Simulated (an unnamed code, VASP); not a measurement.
## CaF2: VASP beside the unnamed code

File INCAR:

```
SYSTEM = CaF2
  AGGAC = 1.0
  AGGAX = 1.0
  ALDAC = 0.0
  ALDAX = 1.0
  ALGO = Normal
  EDIFF = 1E-6
  ENCUT = 600
  GGA = B5
  GGA_COMPAT = .False.
  ISIF = 2
  ISMEAR = -1
  LASPH = .True.
  LCHARG = .False.
  LREAL = .False.
  LWAVE = .False.
  NBANDS = 19
  NELM = 120
  PREC = Accurate
  SIGMA = 0.05
```

Contents of KPOINTS:

```
k-points
0
Gamma
  8 8 8
  0 0 0
```

File POSCAR:

```
CaF2
1.0
    0.0000000000      2.7126705887      2.7126705887
    2.7126705887      0.0000000000      2.7126705887
    2.7126705887      2.7126705887      0.0000000000
Ca F
1 2
Direct
    0.0000000000      0.0000000000      0.0000000000
    0.7500000000      0.7500000000      0.7500000000
    0.2500000000      0.2500000000      0.2500000000
```

input.yaml

```yaml
crystal:
  lattice:
    - [0.0, 2.7126705887, 2.7126705887]
    - [2.7126705887, 0.0, 2.7126705887]
    - [2.7126705887, 2.7126705887, 0.0]
  atoms:
    - { symbol: Ca, position: [0.0, 0.0, 0.0] }
    - { symbol: F, position: [0.75, 0.75, 0.75] }
    - { symbol: F, position: [0.25, 0.25, 0.25] }
hamiltonian:
  xc: blyp
  pseudopotentials: { kind: paw }
kpoints:
  mp_grid: { grid: [8, 8, 8] }
scf:
  occupations: { method: fermi_dirac, width: 0.05 }
output:
  forces: true
  stress: true
  eigenvalues: true
```

Alike in both runs: task single point; functional BLYP; k mesh 8 × 8 × 8; occupations fermi-dirac, width 0.05 eV; no spin polarisation.

```csv
,VASP,unnamed code
version,VASP 6.6.1,unnamed code
potentials or method,"VASP PAW PBE potentials, release 64 (Ca_sv, F)",unnamed-code PAW
plane-wave cutoff (eV),600,420
valence electrons in the cell,24,24
```

The unnamed code gave:

```
gap on the k mesh at the Fermi level (eV) : 7.53
least direct gap on the mesh (eV)         : 7.78
pressure (GPa)                            : 6.0
```

Which values does VASP return?

gap on the k mesh at the Fermi level (eV): 7.52; least direct gap on the mesh (eV): 7.78; pressure (GPa): 6.3.

VASP's potentials were made for PBE, not for BLYP. The functional is the same, so the differences come from potentials, cutoffs and numerics.

Time and hardware:

|  | VASP | unnamed code |
| --- | --- | --- |
| wall time | not given | 0.74 s |
| run on | 1 core | 2 threads |
| processor | Intel Xeon 8259CL | Arm Neoverse V1 |
| launch command | `mpirun -np 1 vasp_std > vasp.out` | `dft run input.yaml --threads 2 --pin off --max-ram 5120MiB --backend cpu --events-out ev --progress --plain --runs-dir out` |

Each time is that of a single run on a shared host, so it is rough. A time includes anything else that the run computed. The unnamed code was a development build.
